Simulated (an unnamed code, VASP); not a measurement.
**One calculation of TiO2, two programs**

File POSCAR:

```
TiO2
1.0
    4.5968534940      0.0000000000      0.0000000000
    0.0000000000      4.5968534940      0.0000000000
    0.0000000000      0.0000000000      3.0420960046
Ti O
2 4
Direct
    0.0000000000      0.0000000000      0.0000000000
    0.5000000000      0.5000000000      0.5000000000
    0.3055424113      0.3055424113      0.0000000000
    0.1944575887      0.8055424113      0.5000000000
    0.8055424113      0.1944575887      0.5000000000
    0.6944575887      0.6944575887      0.0000000000
```

Contents of INCAR.step1:

```
SYSTEM = TiO2
PREC = Accurate
ENCUT = 520
EDIFF = 1E-5
ISMEAR = 0
SIGMA = 0.01
LREAL = .FALSE.
LASPH = .TRUE.
NELM = 80
ALGO = Normal
ISIF = 2
LWAVE = .TRUE.
LCHARG = .FALSE.
NBANDS = 33
GGA = PE
KPAR = 4
```

The input INCAR.step2:

```
SYSTEM = TiO2
PREC = Accurate
ENCUT = 520
EDIFF = 1E-6
ISMEAR = 0
SIGMA = 0.01
LREAL = .FALSE.
LASPH = .TRUE.
NELM = 80
ALGO = Normal
ISIF = 2
LWAVE = .FALSE.
LCHARG = .FALSE.
GGA = PE
LHFCALC = .TRUE.
HFSCREEN = 0.2079
PRECFOCK = Fast
NBANDS = 33
ISTART = 1
KPAR = 4
```

Contents of KPOINTS:

```
regular mesh
0
G
  4 4 6
  0 0 0
```

Input for the unnamed code:

```yaml
crystal:
  lattice:
    - [4.596853494, 0.0, 0.0]
    - [0.0, 4.596853494, 0.0]
    - [0.0, 0.0, 3.0420960046]
  atoms:
    - { symbol: Ti, position: [0.0, 0.0, 0.0] }
    - { symbol: Ti, position: [0.5, 0.5, 0.5] }
    - { symbol: O, position: [0.3055424113, 0.3055424113, 0.0] }
    - { symbol: O, position: [0.1944575887, 0.8055424113, 0.5] }
    - { symbol: O, position: [0.8055424113, 0.1944575887, 0.5] }
    - { symbol: O, position: [0.6944575887, 0.6944575887, 0.0] }
kpoints:
  mp_grid: { grid: [4, 4, 6] }
  band_path:
    path:
      - [0.0, 0.0, 0.0]
      - [0.0, 0.5, 0.0]
      - [0.5, 0.5, 0.0]
      - [0.0, 0.0, 0.5]
      - [0.0, 0.5, 0.5]
      - [0.5, 0.5, 0.5]
    npoints: 1
hamiltonian:
  xc: hse06
scf:
  occupations: { method: fixed }
  n_extra_bands: 5
output:
  forces: true
  stress: true
  eigenvalues: true
```

Change from the starting cell: uniaxial_z strain +3.0%.

Alike in both runs: task single point; functional HSE06; k mesh 4 × 4 × 6; no spin polarisation.

|  | VASP | unnamed code |
| --- | --- | --- |
| version | VASP 6.6.1 | unnamed code |
| potentials or method | VASP PAW PBE potentials, release 64 (Ti_sv, O) | plane waves, PAW |
| plane-wave cutoff (eV) | 520 | 420 |
| occupations | gaussian, width 0.01 eV | fixed |
| valence electrons in the cell | 48 | 48 |

```tsv
	VASP	unnamed code	unnamed code less VASP
gap on the k mesh at the Fermi level (eV)	3.26	3.30	+0.033
pressure (GPa)	-10.0	-10.6	-0.62
traceless stress, the component that is largest in VASP (GPa)	-6.59	-6.76	-0.167
rms of the force components (eV/Å)	0.045	0.056	+0.0106
```

Atom by atom the forces differ by 0.011 eV/Å (rms over components). The unnamed code's warnings: stress exchange threshold loose, stress scf threshold loose.

Time and hardware:

|  | unnamed code | VASP |
| --- | --- | --- |
| wall time | 37 s | not given |
| run on | 2 threads | 4 cores (one MPI rank each) |
| processor | AMD EPYC 7R13 (Zen 3) | Intel Xeon 6975P-C (Granite Rapids) |
| GPUs | 1 NVIDIA H100 GPU | none |
| launch command | not recorded | `mpirun -np 4 vasp_std > vasp.out` |

Each time is that of a single run on a shared host, so it is rough. A run may also have computed things that aren't shown. The unnamed code was a development build. These times show the scale of the cost.
